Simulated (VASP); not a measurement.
# SiSbAu2N3 (P-62m) in VASP: a series of runs

The runs below take SiSbAu2N3 through single point, with PBE.

Program: VASP 6.6.1. These are calculated values, not measurements. Logs are shortened: lines on timing, memory, paths and dates and some standing lists are left out, and cuts for length are marked.

### Step 1. The cell of the first run

Symmetry: P-62m, No. 189, hexagonal system. The conventional cell has a = 3.917 Å, b = 3.917 Å, c = 10.384 Å, α = 90.00°, β = 90.00°, γ = 120.00°. Within 2.3 Å of Si (site symmetry -62m) lie 6 N at 1.69 to 2.22 Å. Within 3.4 Å of Sb (site symmetry -62m) lie 2 Au at 2.60 Å. Within 3.5 Å of Au (site symmetry 3m) lie 1 Si at 2.59 Å and 1 Sb at 2.60 Å and 6 N at 3.09 to 3.41 Å. N (site symmetry m2m) has 2 Si at 1.69 to 2.22 Å and 4 N at 2.01 Å within 2.3 Å.

The cell was generated, and may not be a known phase.

### Step 2. Single point, PBE

INCAR reads:

```
PREC = Accurate
ENCUT = 600
EDIFF = 1E-6
ISMEAR = 0
SIGMA = 0.15
LREAL = F
LASPH = T
NELM = 120
ALGO = Normal
ISIF = 2
LWAVE = F
LCHARG = F
GGA = PE
NBANDS = 32
GGA_COMPAT = F
```

KPOINTS reads:

```
regular mesh
0
Gamma
  3 3 2
```

POSCAR reads:

```
SiSbAu2N3
1.0
    3.9166206252      0.0000000000      0.0000000000
   -1.9583103126      3.3918929584      0.0000000000
    0.0000000000      0.0000000000     10.3841649150
Si Sb Au N
1 1 2 3
Direct
    0.0000000000      0.0000000000      0.0000000000
    0.0000000000      0.0000000000      0.5000000000
    0.0000000000      0.0000000000      0.7506241357
    0.0000000000      0.0000000000      0.2493758643
    0.5676152495      0.0000000000      0.0000000000
    0.0000000000      0.5676152495      0.0000000000
    0.4323847505      0.4323847505      0.0000000000
```

Potentials or basis: VASP PAW PBE potentials, release 64 (Si, Sb, Au, N).

The run is started by

```console
$ cat potpaw_PBE.64/Si/POTCAR potpaw_PBE.64/Sb/POTCAR potpaw_PBE.64/Au/POTCAR potpaw_PBE.64/N/POTCAR > POTCAR
$ mpirun -np 1 vasp_std > vasp.out
```

OUTCAR:

```text
PREC = Accurate
   ENCUT = 600
   EDIFF = 1E-6
   ISMEAR = 0
   LREAL = F
   LASPH = T
   NELM = 120
   ISIF = 2
   GGA = PE

 ion  position               nearest neighbor table
   1  0.000  0.000  0.000-   6 1.69   7 1.69   5 1.69   6 2.22   7 2.22   5 2.22   3 2.59   4 2.59

   2  0.000  0.000  0.500-   3 2.60   4 2.60
   3  0.000  0.000  0.751-   1 2.59   2 2.60
   4  0.000  0.000  0.249-   1 2.59   2 2.60
   5  0.568  0.000  0.000-   1 1.69   1 2.22
   6  0.000  0.568  0.000-   1 1.69   1 2.22
   7  0.432  0.432  0.000-   1 1.69   1 2.22

  LATTYP: Found a hexagonal cell.
 ALAT       =     3.9166206252
 C/A-ratio  =     2.6513073153

  Lattice vectors:

 A1 = (   3.9166206252,   0.0000000000,   0.0000000000)
 A2 = (  -1.9583103126,   3.3918929584,   0.0000000000)
 A3 = (   0.0000000000,   0.0000000000,  10.3841649150)

Analysis of symmetry for initial positions (statically):
=====================================================================
 Subroutine PRICEL returns:
 Original cell was already a primitive cell.

 Routine SETGRP: Setting up the symmetry group for a
 hexagonal supercell.

 Subroutine GETGRP returns: Found 12 space group operations
 (whereof 12 operations were pure point group operations)
 out of a pool of 24 trial point group operations.

The static configuration has the point symmetry D_3h.

Analysis of symmetry for dynamics (positions and initial velocities):
=====================================================================
 Subroutine PRICEL returns:
 Original cell was already a primitive cell.

 Routine SETGRP: Setting up the symmetry group for a
 hexagonal supercell.

 Subroutine GETGRP returns: Found 12 space group operations
 (whereof 12 operations were pure point group operations)
 out of a pool of 24 trial point group operations.

The dynamic configuration has the point symmetry D_3h.

 Subroutine INISYM returns: Found 12 space group operations
 (whereof 12 operations are pure point group operations),
 and found     1 'primitive' translations

----------------------------------------------------------------------------------------

                                     Primitive cell

  volume of cell :     137.9511

  direct lattice vectors                    reciprocal lattice vectors
     3.916620625  0.000000000  0.000000000     0.255322150  0.147410312  0.000000000
    -1.958310313  3.391892958  0.000000000     0.000000000  0.294820624  0.000000000
     0.000000000  0.000000000 10.384164915     0.000000000  0.000000000  0.096300474

  length of vectors
     3.916620625  3.916620625 10.384164915     0.294820624  0.294820624  0.096300474

  position of ions in fractional coordinates (direct lattice)
     0.000000000  0.000000000  0.000000000
     0.000000000  0.000000000  0.500000000
     0.000000000  0.000000000  0.750624136
     0.000000000  0.000000000  0.249375864
     0.567615250  0.000000000  0.000000000
     0.000000000  0.567615250  0.000000000
     0.432384750  0.432384750  0.000000000

  ion indices of the primitive-cell ions
   primitive index   ion index
                 1           1
                 2           2
                 3           3
                 4           4
                 5           5
                 6           6
                 7           7

----------------------------------------------------------------------------------------

 KPOINTS: regular mesh

Automatic generation of k-mesh.
 Grid dimensions read from file:
 generate k-points for:    3    3    2

 Generating k-lattice:

  Cartesian coordinates                     Fractional coordinates (reciprocal lattice)
     0.085107383  0.049136771  0.000000000     0.333333333  0.000000000  0.000000000
     0.000000000  0.098273541  0.000000000     0.000000000  0.333333333  0.000000000
     0.000000000  0.000000000  0.048150237     0.000000000  0.000000000  0.500000000

  Length of vectors
     0.098273541  0.098273541  0.048150237

  Shift w.r.t. Gamma in fractional coordinates (k-lattice)
     0.000000000  0.000000000  0.000000000

 Subroutine IBZKPT returns following result:
 ===========================================

 Found      6 irreducible k-points:

 Following reciprocal coordinates:
            Coordinates               Weight
  0.000000  0.000000  0.000000      1.000000
  0.333333  0.000000  0.000000      6.000000
  0.333333  0.333333  0.000000      2.000000
  0.000000  0.000000  0.500000      1.000000
  0.333333  0.000000  0.500000      6.000000
  0.333333  0.333333  0.500000      2.000000
   k-points           NKPTS =      6   k-points in BZ     NKDIM =      6   number of bands    NBANDS=     32
   number of dos      NEDOS =    301   number of ions     NIONS =      7
   total plane-waves  NPLWV =  86016
   dimension x,y,z NGX =    32 NGY =   32 NGZ =   84
   dimension x,y,z NGXF=    64 NGYF=   64 NGZF=  168
   ions per type =               1   1   2   3
   NGX,Y,Z   is equivalent  to a cutoff of  13.58, 13.58, 13.45 a.u.
   NGXF,Y,Z  is equivalent  to a cutoff of  27.17, 27.17, 26.90 a.u.
 SYSTEM =  unknown system
   PREC   = accura    normal or accurate (medium, high low for compatibility)
   ISTART =      0    job   : 0-new  1-cont  2-samecut
   ICHARG =      2    charge: 1-file 2-atom 10-const
   ISPIN  =      1    spin polarized calculation?
   LNONCOLLINEAR =      F non collinear calculations
   LSORBIT =      F    spin-orbit coupling
   LASPH  =      T    aspherical Exc in radial PAW
   ENCUT  =  600.0 eV  44.10 Ry    6.64 a.u.   7.82  7.82 20.74*2*pi/ulx,y,z
   NELM   =    120;   NELMIN=  2; NELMDL= -5     # of ELM steps
   EDIFF  = 0.1E-05   stopping-criterion for ELM
   LREAL  =      F    real-space projection
   EDIFFG = 0.1E-04   stopping-criterion for IOM
   NSW    =      0    number of steps for IOM
   IBRION =     -1    ionic relax: 0-MD 1-quasi-New 2-CG
   NFREE  =      0    steps in history (QN), initial steepest desc. (CG)
   ISIF   =      2    stress and relaxation
   ISYM   =      2    0-nonsym 1-usesym 2-fastsym
   POTIM  = 0.5000    time-step for ionic-motion
   TEBEG  =    0.0;   TEEND  =   0.0 temperature during run
   PSTRESS=    0.0 pullay stress
   NELECT =      46.0000    total number of electrons
   NUPDOWN=      -1.0000    fix difference up-down
   EMIN   =  10.00;   EMAX   =-10.00  energy-range for DOS
   EFERMI =   0.00;   METHOD = LEGACY
   ISMEAR =     0;   SIGMA  =   0.15  broadening in eV -4-tet -1-fermi 0-gaus
   EFERMI_NEDOS =   21; number of points for ismear=-14 and -15
   IALGO  =     38    algorithm
   IMIX   =      4    mixing-type and parameters
     AMIX     =   0.40;   BMIX     =  1.00
     AMIX_MAG =   1.60;   BMIX_MAG =  1.00
  volume/ion in A,a.u.               =      19.71       132.99
  Fermi-wavevector in a.u.,A,eV,Ry     =   1.135235  2.145283 17.534618  1.288758
  Thomas-Fermi vector in A             =   2.271939
   LORBIT       =      0    0 simple, 1 ext, 2 COOP (PROOUT), +10 PAW based schemes
   GGA     = PE    functional components
   LHFCALC =     F    Hartree Fock is set to
   AEXX    =    0.0000 exact exchange contribution
   IVDW    =     0    specifies the selected vdW correction
   LEPSILON=     F    determine dielectric tensor
   LRPA    =     F    only Hartree local field effects (RPA)
 non-spin polarized calculation
 Gauss-broadening in eV      SIGMA  =   0.15
  energy-cutoff  :      600.00
  volume of cell :      137.95
 maximum number of plane-waves:      4626
 NGX is ok and might be reduce to    32

 number of electron      45.9999998 magnetization

 Free energy of the ion-electron system (eV)
  ---------------------------------------------------
  ext. energy  EPLUGINS =         0.00000000
  ---------------------------------------------------
  free energy    TOTEN  =       -31.17146261 eV

  energy without entropy =      -31.11543564  energy(sigma->0) =      -31.14344912

 E-fermi :   3.4351     XC(G=0):  -9.5734

 val. band max:        3.3584015084   @ k =   0.3333   0.0000   0.0000
 cond. band min:       3.5423622371   @ k =   0.0000   0.0000   0.5000
 fundamental gap:      0.1839607286
 Fermi energy:         3.4351098270

 k-point     1 :       0.0000    0.0000    0.0000
  band No.  band energies     occupation
      1     -15.5078      2.00000
      2      -8.7312      2.00000
      3      -8.7312      2.00000
      4      -5.8249      2.00000
      5      -3.5665      2.00000
      6      -3.5665      2.00000
[... 24 lines left out ...]
     31      11.3668      0.00000
     32      11.9886      0.00000

 k-point     2 :       0.3333    0.0000    0.0000
  band No.  band energies     occupation
      1     -14.4251      2.00000
      2     -11.2998      2.00000
      3      -9.5562      2.00000
      4      -5.2351      2.00000
      5      -4.9378      2.00000
      6      -2.3019      2.00000
[... 24 lines left out ...]
     31       9.5688      0.00000
     32      10.3567      0.00000

 k-point     3 :       0.3333    0.3333    0.0000
  band No.  band energies     occupation
      1     -12.6445      2.00000
      2     -12.6445      2.00000
      3     -11.4286      2.00000
      4      -4.6360      2.00000
      5      -1.9901      2.00000
      6      -1.9029      2.00000
[... 24 lines left out ...]
     31       8.7953      0.00000
     32       8.7953      0.00000

 k-point     4 :       0.0000    0.0000    0.5000
  band No.  band energies     occupation
      1     -15.5078      2.00000
      2      -8.7312      2.00000
      3      -8.7312      2.00000
      4      -5.8478      2.00000
      5      -3.5663      2.00000
      6      -3.5663      2.00000
[... 24 lines left out ...]
     31      11.1365      0.00000
     32      12.9991      0.00000

 k-point     5 :       0.3333    0.0000    0.5000
  band No.  band energies     occupation
      1     -14.4250      2.00000
      2     -11.2998      2.00000
      3      -9.5561      2.00000
      4      -5.1265      2.00000
      5      -5.0920      2.00000
      6      -2.0822      2.00000
[... 24 lines left out ...]
     31      10.1730      0.00000
     32      10.3687      0.00000

 k-point     6 :       0.3333    0.3333    0.5000
  band No.  band energies     occupation
      1     -12.6445      2.00000
      2     -12.6445      2.00000
      3     -11.4284      2.00000
      4      -4.6596      2.00000
      5      -2.1567      2.00000
      6      -1.9022      2.00000
[... 24 lines left out ...]
     31       9.2081      0.00000
     32       9.3573      0.00000

------------------------ aborting loop because EDIFF is reached ----------------------------------------

  FORCE on cell =-STRESS in cart. coord.  units (eV):
  Direction    XX          YY          ZZ          XY          YZ          ZX
  --------------------------------------------------------------------------------------
  -------------------------------------------------------------------------------------
  Total       -0.0843320     -0.0843320      0.0481805      0.0000000      0.0000000      0.0000000
  in kB       -0.9794404     -0.9794404      0.5595734      0.0000000      0.0000000      0.0000000
  external PRESSURE =      -0.4664358 kB  Pullay stress =       0.0000000 kB

 VOLUME and BASIS-vectors are now :
 -----------------------------------------------------------------------------
  energy-cutoff  :      600.00
  volume of cell :      137.95
      direct lattice vectors                 reciprocal lattice vectors
     3.916620625  0.000000000  0.000000000     0.255322150  0.147410312  0.000000000
    -1.958310313  3.391892958  0.000000000     0.000000000  0.294820624  0.000000000
     0.000000000  0.000000000 10.384164915     0.000000000  0.000000000  0.096300474

 POSITION                                       TOTAL-FORCE (eV/Angst)
 -----------------------------------------------------------------------------------
      0.00000      0.00000      0.00000         0.000000     -0.000000      0.000000
      0.00000      0.00000      5.19208         0.000000      0.000000      0.000000
      0.00000      0.00000      7.79460         0.000000      0.000000     -0.044696
      0.00000      0.00000      2.58956         0.000000     -0.000000      0.044696
      2.22313      0.00000      0.00000         0.019997     -0.000000      0.000000
     -1.11157      1.92529      0.00000        -0.009998      0.017318      0.000000
      0.84674      1.46660      0.00000        -0.009998     -0.017318     -0.000000
 -----------------------------------------------------------------------------------
    total drift:                                0.000000      0.000001      0.000000

  FREE ENERGIE OF THE ION-ELECTRON SYSTEM (eV)
  ---------------------------------------------------
  free  energy   TOTEN  =       -31.1714626052 eV

  energy  without entropy=      -31.1154356400  energy(sigma->0) =      -31.14344912
```

It took 42 s on 1 thread of Intel Xeon 8481C, shared host; peak memory 0.29 GiB.

What came out:

| Property | Result |
| --- | --- |
| Free energy | -31.1715 eV |
| Pressure | 0.0 GPa |
| Largest force | 0.045 eV/Å |
| Band gap on the k mesh | zero (bands 23 and 24 overlap by 0.20 eV) |

Forces in eV/Å, atoms in the order of the input:
```
Si   0.000  0.000  0.000
Sb   0.000  0.000  0.000
Au   0.000  0.000 -0.045
Au   0.000  0.000  0.045
N    0.020  0.000  0.000
N   -0.010  0.017  0.000
N   -0.010 -0.017  0.000
```

Caveat: the k points lie up to 0.62 Å⁻¹ apart; spin-orbit coupling is left out, which moves the levels of the heavy elements.

(Continued in part 2 of 2.)

The gap in the log of VASP goes by the Fermi energy; the results here count the filled bands.